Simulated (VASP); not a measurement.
# WC4 (P1) in VASP: single point with PBE

Aim: the single point of WC4 with PBE.

Everything below comes from runs of VASP 6.6.1. Logs are shortened: lines on timing, memory, paths and dates and some standing lists are left out, and cuts for length are marked.

## 1. The cell of the first run

The typed cell holds 10 atoms: a = 2.482 Å, b = 4.237 Å, c = 14.309 Å, α = 88.36°, β = 91.90°, γ = 90.00°.

## 2. Single point, PBE

Contents of INCAR:

```
SYSTEM = WC4
PREC = Accurate
ENCUT = 520
EDIFF = 1E-6
ISMEAR = 0
SIGMA = 0.2
LREAL = .False.
LASPH = .True.
NELM = 60
ALGO = Normal
ISIF = 2
LWAVE = .False.
LCHARG = .True.
GGA = PE
LELF = .True.
LVHAR = .True.
NBANDS = 41
```

Contents of KPOINTS:

```
regular mesh
0
Gamma
  8 6 2
  0 0 0
```

Contents of POSCAR:

```
WC4
1.0
    2.4812854118      0.0002470836     -0.0433551790
    0.0008138101      4.2368581746      0.0632264497
   -0.2256144197      0.1962081208     14.3054821192
W C
2 8
Direct
   -0.0141367889      0.0003792475     -0.0433069509
    0.5025818508      0.4920206276      0.0435396463
    0.4927645286      0.1670719157      0.3452205899
   -0.0072041755      0.6671756875      0.3451836439
   -0.0072071125      0.3332874173      0.3451695762
    0.4928491879      0.8333249486      0.3452386030
    0.0100677358      0.3348234974      0.6547175673
    0.5101247846      0.8347368604      0.6547668440
    0.5100652025      0.1686179907      0.6547684440
    0.0100947868      0.6685618073      0.6547020363
```

Potentials or basis: VASP PAW PBE potentials, release 64 (W_sv, C).

The run is started by

```console
> cat potpaw_PBE.64/W_sv/POTCAR potpaw_PBE.64/C/POTCAR > POTCAR
> mpirun -np 1 vasp_std > vasp.out
```

OUTCAR:

```text
SYSTEM = WC4
   PREC = Accurate
   ENCUT = 520
   EDIFF = 1E-6
   ISMEAR = 0
   LREAL = .False.
   LASPH = .True.
   NELM = 60
   ISIF = 2
   GGA = PE

 ion  position               nearest neighbor table
   1  0.986  0.000  0.957-   2 2.75   2 2.75   2 2.75   2 2.75
   2  0.503  0.492  0.044-   1 2.75   1 2.75   1 2.75   1 2.75
   3  0.493  0.167  0.345-   6 1.41   5 1.43   5 1.43
   4  0.993  0.667  0.345-   5 1.41   6 1.43   6 1.43
   5  0.993  0.333  0.345-   4 1.41   3 1.43   3 1.43
   6  0.493  0.833  0.345-   3 1.41   4 1.43   4 1.43
   7  0.010  0.335  0.655-  10 1.41   9 1.43   9 1.43
   8  0.510  0.835  0.655-   9 1.41  10 1.43  10 1.43
   9  0.510  0.169  0.655-   8 1.41   7 1.43   7 1.43
  10  0.010  0.669  0.655-   7 1.41   8 1.43   8 1.43

  LATTYP: Found a triclinic cell.
 ALAT       =    14.4407379012
 B/A-ratio  =     0.1718516174
 C/A-ratio  =     0.2934289105
 COS(alpha) =     0.0000309025
 COS(beta)  =     0.0283694608
 COS(gamma) =     0.1389253124

  Lattice vectors:

 A1 = (   2.2556709921,   0.1964552044,  14.2621269402)
 A2 = (   2.4812854118,   0.0002470836,  -0.0433551790)
 A3 = (   0.0008138101,   4.2368581746,   0.0632264497)

Analysis of symmetry for initial positions (statically):
=====================================================================
 Subroutine PRICEL returns:
 Original cell was already a primitive cell.

 Routine SETGRP: Setting up the symmetry group for a
 triclinic supercell.

 Subroutine GETGRP returns: Found  1 space group operations
 (whereof  1 operations were pure point group operations)
 out of a pool of  2 trial point group operations.

The static configuration has the point symmetry C_1 .

Analysis of symmetry for dynamics (positions and initial velocities):
=====================================================================
 Subroutine PRICEL returns:
 Original cell was already a primitive cell.

 Routine SETGRP: Setting up the symmetry group for a
 triclinic supercell.

 Subroutine GETGRP returns: Found  1 space group operations
 (whereof  1 operations were pure point group operations)
 out of a pool of  2 trial point group operations.

The dynamic configuration has the point symmetry C_1 .

 Subroutine INISYM returns: Found  1 space group operations
 (whereof  1 operations are pure point group operations),
 and found     1 'primitive' translations

----------------------------------------------------------------------------------------

                                     Primitive cell

  volume of cell :     150.3192

  direct lattice vectors                    reciprocal lattice vectors
     2.481285412  0.000247084 -0.043355179     0.403128066 -0.000172345  0.006360172
     0.000813810  4.236858175  0.063226450    -0.000080105  0.236072302 -0.003239134
    -0.225614420  0.196208121 14.305482119     0.001222102 -0.001043899  0.069936863

  length of vectors
     2.481664165  4.237329989 14.308606437     0.403178272  0.236094537  0.069955329

  position of ions in fractional coordinates (direct lattice)
     0.985863211  0.000379247  0.956693049
     0.502581851  0.492020628  0.043539646
     0.492764529  0.167071916  0.345220590
     0.992795824  0.667175687  0.345183644
     0.992792888  0.333287417  0.345169576
     0.492849188  0.833324949  0.345238603
     0.010067736  0.334823497  0.654717567
     0.510124785  0.834736860  0.654766844
     0.510065203  0.168617991  0.654768444
     0.010094787  0.668561807  0.654702036

  ion indices of the primitive-cell ions
   primitive index   ion index
                 1           1
                 2           2
                 3           3
                 4           4
                 5           5
                 6           6
                 7           7
                 8           8
                 9           9
                10          10

----------------------------------------------------------------------------------------

 KPOINTS: regular mesh

Automatic generation of k-mesh.
 Grid dimensions read from file:
 generate k-points for:    8    6    2

 Generating k-lattice:

  Cartesian coordinates                     Fractional coordinates (reciprocal lattice)
     0.050391008 -0.000021543  0.000795021     0.125000000  0.000000000  0.000000000
    -0.000013351  0.039345384 -0.000539856     0.000000000  0.166666667 -0.000000000
     0.000611051 -0.000521950  0.034968432     0.000000000  0.000000000  0.500000000

  Length of vectors
     0.050397284  0.039349089  0.034977665

  Shift w.r.t. Gamma in fractional coordinates (k-lattice)
     0.000000000  0.000000000  0.000000000

 Subroutine IBZKPT returns following result:
 ===========================================

 Found     52 irreducible k-points:

 Following reciprocal coordinates:
            Coordinates               Weight
  0.000000  0.000000  0.000000      1.000000
  0.125000  0.000000 -0.000000      2.000000
  0.250000  0.000000 -0.000000      2.000000
  0.375000 -0.000000  0.000000      2.000000
  0.500000  0.000000 -0.000000      1.000000
 -0.000000  0.166667 -0.000000      2.000000
[... 16 lines left out ...]
  0.125000  0.500000  0.000000      2.000000
  0.250000  0.500000  0.000000      2.000000
 [... further k-points ...]
   k-points           NKPTS =     52   k-points in BZ     NKDIM =     52   number of bands    NBANDS=     41
   number of dos      NEDOS =    301   number of ions     NIONS =     10
   total plane-waves  NPLWV =  62208
   dimension x,y,z NGX =    18 NGY =   32 NGZ =  108
   dimension x,y,z NGXF=    36 NGYF=   64 NGZF=  216
   ions per type =               2   8
   NGX,Y,Z   is equivalent  to a cutoff of  12.06, 12.55, 12.55 a.u.
   NGXF,Y,Z  is equivalent  to a cutoff of  24.12, 25.11, 25.10 a.u.
 SYSTEM =  WC4
   PREC   = accura    normal or accurate (medium, high low for compatibility)
   ISTART =      0    job   : 0-new  1-cont  2-samecut
   ICHARG =      2    charge: 1-file 2-atom 10-const
   ISPIN  =      1    spin polarized calculation?
   LNONCOLLINEAR =      F non collinear calculations
   LSORBIT =      F    spin-orbit coupling
   LASPH  =      T    aspherical Exc in radial PAW
   ENCUT  =  520.0 eV  38.22 Ry    6.18 a.u.   4.61  7.88 26.60*2*pi/ulx,y,z
   NELM   =     60;   NELMIN=  2; NELMDL= -5     # of ELM steps
   EDIFF  = 0.1E-05   stopping-criterion for ELM
   LREAL  =      F    real-space projection
   EDIFFG = 0.1E-04   stopping-criterion for IOM
   NSW    =      0    number of steps for IOM
   IBRION =     -1    ionic relax: 0-MD 1-quasi-New 2-CG
   NFREE  =      0    steps in history (QN), initial steepest desc. (CG)
   ISIF   =      2    stress and relaxation
   ISYM   =      2    0-nonsym 1-usesym 2-fastsym
   POTIM  = 0.5000    time-step for ionic-motion
   TEBEG  =    0.0;   TEEND  =   0.0 temperature during run
   PSTRESS=    0.0 pullay stress
   NELECT =      60.0000    total number of electrons
   NUPDOWN=      -1.0000    fix difference up-down
   EMIN   =  10.00;   EMAX   =-10.00  energy-range for DOS
   EFERMI =   0.00;   METHOD = LEGACY
   ISMEAR =     0;   SIGMA  =   0.20  broadening in eV -4-tet -1-fermi 0-gaus
   EFERMI_NEDOS =   21; number of points for ismear=-14 and -15
   IALGO  =     38    algorithm
   IMIX   =      4    mixing-type and parameters
     AMIX     =   0.40;   BMIX     =  1.00
     AMIX_MAG =   1.60;   BMIX_MAG =  1.00
  volume/ion in A,a.u.               =      15.03       101.44
  Fermi-wavevector in a.u.,A,eV,Ry     =   1.205370  2.277819 19.768137  1.452917
  Thomas-Fermi vector in A             =   2.341068
   LORBIT       =      0    0 simple, 1 ext, 2 COOP (PROOUT), +10 PAW based schemes
   GGA     = PE    functional components
   LHFCALC =     F    Hartree Fock is set to
   AEXX    =    0.0000 exact exchange contribution
   IVDW    =     0    specifies the selected vdW correction
   LEPSILON=     F    determine dielectric tensor
   LRPA    =     F    only Hartree local field effects (RPA)
 non-spin polarized calculation
 Gauss-broadening in eV      SIGMA  =   0.20
  energy-cutoff  :      520.00
  volume of cell :      150.32
 maximum number of plane-waves:      4094
   NGX =  9   NGY = 15   NGZ = 53

 number of electron      60.0000003 magnetization

 Free energy of the ion-electron system (eV)
  ---------------------------------------------------
  ext. energy  EPLUGINS =         0.00000000
  ---------------------------------------------------
  free energy    TOTEN  =       -94.92711885 eV

  energy without entropy =      -94.88534880  energy(sigma->0) =      -94.90623382

 E-fermi :   3.1161     XC(G=0):  -8.9746

 val. band max:        3.1000607264   @ k =   0.1250   0.0000   0.5000
 cond. band min:       3.2142220889   @ k =   0.0000   0.1667   0.5000
 fundamental gap:      0.1141613625
 Fermi energy:         3.1160759093

 k-point     1 :       0.0000    0.0000    0.0000
  band No.  band energies     occupation
      1     -70.7141      2.00000
      2     -70.6028      2.00000
      3     -35.3675      2.00000
      4     -35.0950      2.00000
      5     -34.8970      2.00000
      6     -34.4519      2.00000
[... 33 lines left out ...]
     40       8.8961      0.00000
     41       9.0036      0.00000

 k-point     2 :       0.1250    0.0000   -0.0000
  band No.  band energies     occupation
      1     -70.6827      2.00000
      2     -70.5795      2.00000
      3     -35.2998      2.00000
      4     -35.0579      2.00000
      5     -34.8759      2.00000
      6     -34.4499      2.00000
[... 33 lines left out ...]
     40       9.2736      0.00000
     41      10.5236      0.00000

 k-point     3 :       0.2500    0.0000   -0.0000
  band No.  band energies     occupation
      1     -70.6046      2.00000
      2     -70.5249      2.00000
      3     -35.1188      2.00000
      4     -35.0168      2.00000
      5     -34.9860      2.00000
      6     -34.7088      2.00000
[... 33 lines left out ...]
     40      10.0652      0.00000
     41      11.5557      0.00000

 k-point     4 :       0.3750   -0.0000    0.0000
  band No.  band energies     occupation
      1     -70.5195      2.00000
      2     -70.4761      2.00000
      3     -35.5811      2.00000
      4     -35.5161      2.00000
      5     -34.8835      2.00000
      6     -34.7801      2.00000
[... 825 lines left out ...]
     40       8.9341      0.00000
     41      10.3893      0.00000

 k-point    23 :       0.1250    0.5000    0.0000
  band No.  band energies     occupation
      1     -70.6313      2.00000
      2     -70.6312      2.00000
      3     -35.2251      2.00000
      4     -35.2248      2.00000
      5     -34.6362      2.00000
      6     -34.6362      2.00000
[... 33 lines left out ...]
     40       9.2849      0.00000
     41      10.1052      0.00000

 k-point    24 :       0.2500    0.5000    0.0000
  band No.  band energies     occupation
      1     -70.5648      2.00000
      2     -70.5648      2.00000
      3     -35.1480      2.00000
      4     -35.1477      2.00000
      5     -34.8453      2.00000
      6     -34.8451      2.00000
[... 33 lines left out ...]
     40       8.5425      0.00000
     41       9.3635      0.00000

 [... further k-points ...]
[... 5 lines left out ...]
  --------------------------------------------------------------------------------------
  -------------------------------------------------------------------------------------
  Total        0.4363452      0.2684327      0.0165388     -0.0097298      0.0028788     -0.0201206
  in kB        4.6507857      2.8610901      0.1762789     -0.1037055      0.0306839     -0.2144555
  external PRESSURE =       2.5627182 kB  Pullay stress =       0.0000000 kB

 VOLUME and BASIS-vectors are now :
 -----------------------------------------------------------------------------
  energy-cutoff  :      520.00
  volume of cell :      150.32
      direct lattice vectors                 reciprocal lattice vectors
     2.481285412  0.000247084 -0.043355179     0.403128066 -0.000172345  0.006360172
     0.000813810  4.236858175  0.063226450    -0.000080105  0.236072302 -0.003239134
    -0.225614420  0.196208121 14.305482119     0.001222102 -0.001043899  0.069936863

 POSITION                                       TOTAL-FORCE (eV/Angst)
 -----------------------------------------------------------------------------------
      2.23036      0.18956     13.64324        -0.001827      0.002225     -0.026201
      1.23763      2.09329      0.63217         0.001375     -0.002200      0.025726
      1.14494      0.77572      4.92775         0.006691      0.018306      0.001786
      2.38607      2.89470      4.93716         0.004653      0.012702      0.000030
      2.38580      1.48006      4.91585        -0.005052     -0.017513     -0.001188
      1.14569      3.59854      4.97013        -0.006465     -0.014071     -0.000485
     -0.12246      1.54706      9.38678        -0.001478     -0.017841     -0.002122
      1.11872      3.66526      9.39742        -0.002999     -0.017352     -0.001892
      1.11803      0.84301      9.35533         0.003689      0.017330      0.002276
     -0.12212      2.96106      9.40766         0.001414      0.018413      0.002071
 -----------------------------------------------------------------------------------
    total drift:                               -0.000041      0.000080     -0.000125

  FREE ENERGIE OF THE ION-ELECTRON SYSTEM (eV)
  ---------------------------------------------------
  free  energy   TOTEN  =       -94.9271188454 eV

  energy  without entropy=      -94.8853488008  energy(sigma->0) =      -94.90623382
```

Run time: 3.7 min. Hardware: 1 thread of AMD EPYC 9R45 (Zen 5), shared host; peak memory 0.36 GiB.

Results:

| Property | Result |
| --- | --- |
| Free energy | -94.9271 eV |
| Pressure | 0.3 GPa |
| Largest force | 0.026 eV/Å |
| Band gap on the k mesh | zero (bands 30 and 31 overlap by 0.99 eV) |

Forces on the atoms (eV/Å):
```
W   -0.002  0.002 -0.026
W    0.001 -0.002  0.026
C    0.007  0.018  0.002
C    0.005  0.013  0.000
C   -0.005 -0.018 -0.001
C   -0.006 -0.014  0.000
C   -0.001 -0.018 -0.002
C   -0.003 -0.017 -0.002
C    0.004  0.017  0.002
C    0.001  0.018  0.002
```

Stress tensor (GPa, compression positive):
```
 0.47 -0.01 -0.02
-0.01  0.29  0.00
-0.02  0.00  0.02
```

Levels at points of the mesh, in eV from the Fermi level:
```csv
k point,band 27,band 28,band 29,band 30,band 31,band 32,band 33,band 34
"(0.00, 0.00, 0.00)",-2.07,-1.99,-1.37,-0.22,0.16,0.22,1.82,1.98
"(0.50, 0.00, 0.00)",-2.53,-2.53,0.39,0.39,1.86,1.86,2.98,2.99
"(0.00, 0.50, 0.00)",-2.26,-2.26,-1.72,-1.72,1.24,1.24,2.92,2.92
"(0.50, 0.50, 0.00)",-2.15,-2.15,0.64,0.64,1.16,1.16,1.81,1.81
"(0.00, 0.00, 0.50)",-2.07,-1.99,-1.37,-0.25,0.16,0.24,1.82,1.99
"(0.50, 0.00, 0.50)",-2.54,-2.54,0.39,0.39,1.86,1.86,2.99,3.00
"(0.00, 0.50, 0.50)",-2.26,-2.26,-1.72,-1.72,1.23,1.23,2.92,2.92
"(0.50, 0.50, 0.50)",-2.15,-2.15,0.64,0.64,1.16,1.16,1.79,1.79
```

Caveat: spin-orbit coupling is left out, which moves the levels of the heavy elements.

The gap in the log of VASP goes by the Fermi energy; the results here count the filled bands.